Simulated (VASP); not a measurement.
A run of VASP 6.6.1 is set up as follows.

INCAR

```
SYSTEM = In3PN2
  PREC = Accurate
  ENCUT = 600
  EDIFF = 1E-6
  ISMEAR = 0
  SIGMA = 0.15
  LREAL = .FALSE.
  LASPH = .TRUE.
  NELM = 120
  ALGO = Normal
  ISIF = 2
  LWAVE = .FALSE.
  LCHARG = .TRUE.
  GGA = PE
  LELF = .TRUE.
  LVHAR = .TRUE.
  NBANDS = 36
  GGA_COMPAT = .FALSE.
```

Contents of KPOINTS:

```
regular mesh
0
G
  2 2 4
  0 0 0
```

Contents of POSCAR:

```
In3PN2
1.0
    6.1942123604      0.0000000000      0.0000000000
   -3.0971061802      5.3643452605      0.0000000000
    0.0000000000      0.0000000000      3.1102269061
In P N
3 1 2
Direct
    0.0000000000      0.5000000000      0.5000000000
    0.5000000000      0.0000000000      0.5000000000
    0.5000000000      0.5000000000      0.5000000000
    0.0000000000      0.0000000000      0.0000000000
    0.6666666667      0.3333333333      0.0000000000
    0.3333333333      0.6666666667      0.0000000000
```

Potentials or basis: VASP PAW PBE potentials, release 64 (In_d, P, N).

Launch:

```console
$ cat potpaw_PBE.64/In_d/POTCAR potpaw_PBE.64/P/POTCAR potpaw_PBE.64/N/POTCAR > POTCAR
$ mpirun -np 1 vasp_std > vasp.out
```

Q: Estimate the pressure.

A: -0.2 GPa.

Q: What does it give for the band gap on the k mesh?

A: 0.41 eV.

Stress tensor (GPa, compression positive):
```
-0.13  0.00  0.00
 0.00 -0.13  0.00
 0.00  0.00 -0.27
```

Caveat: the k points lie up to 0.59 Å⁻¹ apart; semilocal functionals underestimate gaps, and a narrow one can read as zero; spin-orbit coupling is left out, which moves the levels of the heavy elements. A k mesh can miss the band edges.

Run time: the PBE single point behind this (6 atoms in its input) took 49 s of wall time on one MPI rank of Intel Xeon 8481C. The host was shared with other jobs.
